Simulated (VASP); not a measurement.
# Na3AlO3 (Cm) in VASP: single point with PBE

Aim: the single point of Na3AlO3 with PBE.

Everything below comes from runs of VASP 6.6.1. Logs are shortened: lines on timing, memory, paths and dates and some standing lists are left out, and cuts for length are marked.

### Step 1. The cell of the first run

It takes space group Cm (No. 8, monoclinic). The conventional cell has a = 7.579 Å, b = 6.952 Å, c = 6.174 Å, α = 90.00°, β = 125.73°, γ = 90.00°. Within 3.1 Å of Na (site symmetry m) lie 3 O at 2.28 to 2.30 Å and 1 Al at 3.08 Å. Na (site symmetry 1) has 3 O at 2.22 to 2.30 Å and 1 Na at 2.95 Å within 3.0 Å. Within 2.3 Å of Al (site symmetry m) lie 3 O at 1.71 to 1.72 Å. Within 2.4 Å of O (site symmetry 1) lie 1 Al at 1.72 Å and 3 Na at 2.27 to 2.30 Å. O (site symmetry m) has 1 Al at 1.71 Å and 3 Na at 2.22 to 2.28 Å within 2.3 Å.

The cell was generated, and may not be a known phase.

### Step 2. Single point, PBE

INCAR

```
ALGO = Normal
EDIFF = 1E-6
ENCUT = 600
GGA = PE
GGA_COMPAT = False
ISIF = 2
ISMEAR = 0
LASPH = True
LCHARG = False
LREAL = False
LWAVE = False
NBANDS = 30
NELM = 120
PREC = Accurate
SIGMA = 0.15
```

KPOINTS

```
k-points
0
Gamma
  3 3 3
```

POSCAR

```
Na3AlO3
1.0
    3.7866157188     -3.4758888000     -0.1436472602
    3.7866157188      3.4758888000     -0.1436472602
   -3.7805305307      0.0000000000      5.1591009417
Na Al O
3 1 3
Direct
    0.5966523787      0.5966523787      0.0487435010
    0.7618882890      0.3379406716      0.5140974143
    0.3379406716      0.7618882890      0.5140974143
    0.0353613763      0.0353613763      0.1140096359
    0.3827864453      0.9551898035      0.2699301345
    0.9551898035      0.3827864453      0.2699301345
    0.7560410856      0.7560410856      0.8412998356
```

Potentials or basis: VASP PAW PBE potentials, release 64 (Na_pv, Al, O).

Command:

```
$ cat potpaw_PBE.64/Na_pv/POTCAR potpaw_PBE.64/Al/POTCAR potpaw_PBE.64/O/POTCAR > POTCAR
$ mpirun -np 1 vasp_std > vasp.out
```

OUTCAR:

```text
EDIFF = 1E-6
   ENCUT = 600
   GGA = PE
   ISIF = 2
   ISMEAR = 0
   LASPH = True
   LREAL = False
   NELM = 120
   PREC = Accurate

 ion  position               nearest neighbor table
   1  0.597  0.597  0.049-   7 2.28   6 2.30   5 2.30
   2  0.762  0.338  0.514-   7 2.22   5 2.27   6 2.30
   3  0.338  0.762  0.514-   7 2.22   6 2.27   5 2.30
   4  0.035  0.035  0.114-   7 1.71   6 1.72   5 1.72
   5  0.383  0.955  0.270-   4 1.72   2 2.27   3 2.30   1 2.30
   6  0.955  0.383  0.270-   4 1.72   3 2.27   2 2.30   1 2.30
   7  0.756  0.756  0.841-   4 1.71   3 2.22   2 2.22   1 2.28

  Warning from LATTYP: Got some problem with cell dimensions!
  Tried to take original basis but could not verify dimensions!
  LATTYP: Found a base centered monoclinic cell.
 ALAT       =     7.5786788129
 B/A-ratio  =     0.9172809366
 C/A-ratio  =     0.8146624365
 COS(beta)  =    -0.5839415577

  Lattice vectors:

 A1 = (  -3.7866157188,   3.4758888000,   0.1436472602)
 A2 = (  -3.7866157188,  -3.4758888000,   0.1436472602)
 A3 = (   3.7927009069,   0.0000000000,   4.8718064213)

Analysis of symmetry for initial positions (statically):
=====================================================================
 Subroutine PRICEL returns:
 Original cell was already a primitive cell.

 Routine SETGRP: Setting up the symmetry group for a
 base centered monoclinic supercell.

 Subroutine GETGRP returns: Found  2 space group operations
 (whereof  2 operations were pure point group operations)
 out of a pool of  4 trial point group operations.

The static configuration has the point symmetry C_1h.

Analysis of symmetry for dynamics (positions and initial velocities):
=====================================================================
 Subroutine PRICEL returns:
 Original cell was already a primitive cell.

 Routine SETGRP: Setting up the symmetry group for a
 base centered monoclinic supercell.

 Subroutine GETGRP returns: Found  2 space group operations
 (whereof  2 operations were pure point group operations)
 out of a pool of  4 trial point group operations.

The dynamic configuration has the point symmetry C_1h.

 Subroutine INISYM returns: Found  2 space group operations
 (whereof  2 operations are pure point group operations),
 and found     1 'primitive' translations

----------------------------------------------------------------------------------------

                                     Primitive cell

  volume of cell :     132.0314

  direct lattice vectors                    reciprocal lattice vectors
     3.786615719 -3.475888800 -0.143647260     0.135819643 -0.143848100  0.099527090
     3.786615719  3.475888800 -0.143647260     0.135819643  0.143848100  0.099527090
    -3.780530531  0.000000000  5.159100942     0.007563380  0.000000000  0.199374581

  length of vectors
     5.142071187  5.142071187  6.395993560     0.221460816  0.221460816  0.199517990

  position of ions in fractional coordinates (direct lattice)
     0.596652379  0.596652379  0.048743501
     0.761888289  0.337940672  0.514097414
     0.337940672  0.761888289  0.514097414
     0.035361376  0.035361376  0.114009636
     0.382786445  0.955189803  0.269930135
     0.955189803  0.382786445  0.269930135
     0.756041086  0.756041086  0.841299836

  ion indices of the primitive-cell ions
   primitive index   ion index
                 1           1
                 2           2
                 3           3
                 4           4
                 5           5
                 6           6
                 7           7

----------------------------------------------------------------------------------------

 KPOINTS: k-points

Automatic generation of k-mesh.
 Grid dimensions read from file:
 generate k-points for:    3    3    3

 Generating k-lattice:

  Cartesian coordinates                     Fractional coordinates (reciprocal lattice)
     0.045273214 -0.047949367  0.033175697     0.333333333 -0.000000000  0.000000000
     0.045273214  0.047949367  0.033175697    -0.000000000  0.333333333  0.000000000
     0.002521127  0.000000000  0.066458194     0.000000000  0.000000000  0.333333333

  Length of vectors
     0.073820272  0.073820272  0.066505997

  Shift w.r.t. Gamma in fractional coordinates (k-lattice)
     0.000000000  0.000000000  0.000000000

 Subroutine IBZKPT returns following result:
 ===========================================

 Found     10 irreducible k-points:

 Following reciprocal coordinates:
            Coordinates               Weight
  0.000000  0.000000  0.000000      1.000000
  0.333333  0.000000  0.000000      4.000000
  0.333333  0.333333  0.000000      2.000000
 -0.333333  0.333333  0.000000      2.000000
 -0.000000 -0.000000  0.333333      2.000000
  0.333333  0.000000  0.333333      4.000000
 -0.333333  0.000000  0.333333      4.000000
  0.333333  0.333333  0.333333      2.000000
 -0.333333  0.333333  0.333333      4.000000
 -0.333333 -0.333333  0.333333      2.000000
   k-points           NKPTS =     10   k-points in BZ     NKDIM =     10   number of bands    NBANDS=     30
   number of dos      NEDOS =    301   number of ions     NIONS =      7
   total plane-waves  NPLWV =  95256
   dimension x,y,z NGX =    42 NGY =   42 NGZ =   54
   dimension x,y,z NGXF=    84 NGYF=   84 NGZF=  108
   ions per type =               3   1   3
   NGX,Y,Z   is equivalent  to a cutoff of  13.58, 13.58, 14.04 a.u.
   NGXF,Y,Z  is equivalent  to a cutoff of  27.16, 27.16, 28.07 a.u.
 SYSTEM =  unknown system
   PREC   = accura    normal or accurate (medium, high low for compatibility)
   ISTART =      0    job   : 0-new  1-cont  2-samecut
   ICHARG =      2    charge: 1-file 2-atom 10-const
   ISPIN  =      1    spin polarized calculation?
   LNONCOLLINEAR =      F non collinear calculations
   LSORBIT =      F    spin-orbit coupling
   LASPH  =      T    aspherical Exc in radial PAW
   ENCUT  =  600.0 eV  44.10 Ry    6.64 a.u.  10.27 10.27 12.77*2*pi/ulx,y,z
   NELM   =    120;   NELMIN=  2; NELMDL= -5     # of ELM steps
   EDIFF  = 0.1E-05   stopping-criterion for ELM
   LREAL  =      F    real-space projection
   EDIFFG = 0.1E-04   stopping-criterion for IOM
   NSW    =      0    number of steps for IOM
   IBRION =     -1    ionic relax: 0-MD 1-quasi-New 2-CG
   NFREE  =      0    steps in history (QN), initial steepest desc. (CG)
   ISIF   =      2    stress and relaxation
   ISYM   =      2    0-nonsym 1-usesym 2-fastsym
   POTIM  = 0.5000    time-step for ionic-motion
   TEBEG  =    0.0;   TEEND  =   0.0 temperature during run
   PSTRESS=    0.0 pullay stress
   NELECT =      42.0000    total number of electrons
   NUPDOWN=      -1.0000    fix difference up-down
   EMIN   =  10.00;   EMAX   =-10.00  energy-range for DOS
   EFERMI =   0.00;   METHOD = LEGACY
   ISMEAR =     0;   SIGMA  =   0.15  broadening in eV -4-tet -1-fermi 0-gaus
   EFERMI_NEDOS =   21; number of points for ismear=-14 and -15
   IALGO  =     38    algorithm
   IMIX   =      4    mixing-type and parameters
     AMIX     =   0.40;   BMIX     =  1.00
     AMIX_MAG =   1.60;   BMIX_MAG =  1.00
  volume/ion in A,a.u.               =      18.86       127.28
  Fermi-wavevector in a.u.,A,eV,Ry     =   1.117546  2.111856 16.992446  1.248910
  Thomas-Fermi vector in A             =   2.254170
   LORBIT       =      0    0 simple, 1 ext, 2 COOP (PROOUT), +10 PAW based schemes
   GGA     = PE    functional components
   LHFCALC =     F    Hartree Fock is set to
   AEXX    =    0.0000 exact exchange contribution
   IVDW    =     0    specifies the selected vdW correction
   LEPSILON=     F    determine dielectric tensor
   LRPA    =     F    only Hartree local field effects (RPA)
 non-spin polarized calculation
 Gauss-broadening in eV      SIGMA  =   0.15
  energy-cutoff  :      600.00
  volume of cell :      132.03
 maximum number of plane-waves:      4419
 NGX is ok and might be reduce to    42

 number of electron      42.0000005 magnetization

 Free energy of the ion-electron system (eV)
  ---------------------------------------------------
  ext. energy  EPLUGINS =         0.00000000
  ---------------------------------------------------
  free energy    TOTEN  =       -35.09419266 eV

  energy without entropy =      -35.09419266  energy(sigma->0) =      -35.09419266

 E-fermi :   0.3074     XC(G=0):  -7.4331

 val. band max:       -0.4103212654   @ k =  -0.3333  -0.3333   0.3333
 cond. band min:       1.2265125962   @ k =   0.0000   0.0000   0.0000
 fundamental gap:      1.6368338616
 Fermi energy:         0.3074499492

 k-point     1 :       0.0000    0.0000    0.0000
  band No.  band energies     occupation
      1     -22.2558      2.00000
      2     -22.1864      2.00000
      3     -22.1299      2.00000
      4     -22.1101      2.00000
      5     -22.0849      2.00000
      6     -21.9987      2.00000
[... 22 lines left out ...]
     29       8.6800      0.00000
     30       9.3817      0.00000

 k-point     2 :       0.3333    0.0000    0.0000
  band No.  band energies     occupation
      1     -22.2561      2.00000
      2     -22.1838      2.00000
      3     -22.1304      2.00000
      4     -22.1127      2.00000
      5     -22.0860      2.00000
      6     -21.9974      2.00000
[... 22 lines left out ...]
     29       9.1207      0.00000
     30       9.8800      0.00000

 k-point     3 :       0.3333    0.3333    0.0000
  band No.  band energies     occupation
      1     -22.2570      2.00000
      2     -22.1873      2.00000
      3     -22.1312      2.00000
      4     -22.1104      2.00000
      5     -22.0843      2.00000
      6     -22.0005      2.00000
[... 220 lines left out ...]
     29       9.5121      0.00000
     30       9.7128      0.00000

 k-point    10 :      -0.3333   -0.3333    0.3333
  band No.  band energies     occupation
      1     -22.2561      2.00000
      2     -22.1899      2.00000
      3     -22.1232      2.00000
      4     -22.1127      2.00000
      5     -22.0841      2.00000
      6     -22.0064      2.00000
[... 22 lines left out ...]
     29       8.8536      0.00000
     30       9.8727      0.00000

------------------------ aborting loop because EDIFF is reached ----------------------------------------

  FORCE on cell =-STRESS in cart. coord.  units (eV):
  Direction    XX          YY          ZZ          XY          YZ          ZX
  --------------------------------------------------------------------------------------
  -------------------------------------------------------------------------------------
  Total        0.0241007      0.0196206      0.0924137      0.0000000      0.0000000     -0.0098917
  in kB        0.2924581      0.2380927      1.1214238      0.0000000      0.0000000     -0.1200342
  external PRESSURE =       0.5506582 kB  Pullay stress =       0.0000000 kB

 VOLUME and BASIS-vectors are now :
 -----------------------------------------------------------------------------
  energy-cutoff  :      600.00
  volume of cell :      132.03
      direct lattice vectors                 reciprocal lattice vectors
     3.786615719 -3.475888800 -0.143647260     0.135819643 -0.143848100  0.099527090
     3.786615719  3.475888800 -0.143647260     0.135819643  0.143848100  0.099527090
    -3.780530531  0.000000000  5.159100942     0.007563380  0.000000000  0.199374581

 POSITION                                       TOTAL-FORCE (eV/Angst)
 -----------------------------------------------------------------------------------
      4.33431      0.00000      0.08006        -0.047698      0.000000      0.076948
      2.22107     -1.47359      2.49429         0.009068      0.030613     -0.063283
      2.22107      1.47359      2.49429         0.009068     -0.030613     -0.063283
     -0.16322      0.00000      0.57803        -0.007051      0.000000      0.074073
      4.04592      1.98961      1.20040         0.015522     -0.021480      0.007520
      4.04592     -1.98961      1.20040         0.015522      0.021480      0.007520
      2.54511      0.00000      4.12314         0.005569      0.000000     -0.039495
 -----------------------------------------------------------------------------------
    total drift:                               -0.000670     -0.000000     -0.000686

  FREE ENERGIE OF THE ION-ELECTRON SYSTEM (eV)
  ---------------------------------------------------
  free  energy   TOTEN  =       -35.0941926584 eV

  energy  without entropy=      -35.0941926584  energy(sigma->0) =      -35.09419266
```

It took 1.8 min on 1 thread of Intel Xeon (Emerald Rapids), shared host; peak memory 0.3 GiB.

What came out:

* Free energy: -35.0942 eV
* Pressure: 0.1 GPa
* Largest force: 0.091 eV/Å
* Band gap on the k mesh: 1.64 eV (least direct gap 1.82 eV)

Forces on the atoms (eV/Å):
```
Na  -0.048  0.000  0.077
Na   0.009  0.031 -0.063
Na   0.009 -0.031 -0.063
Al  -0.007  0.000  0.074
O    0.016 -0.021  0.008
O    0.016  0.021  0.008
O    0.006  0.000 -0.039
```

Caveat: the k points lie up to 0.45 Å⁻¹ apart. A k mesh can miss the band edges.
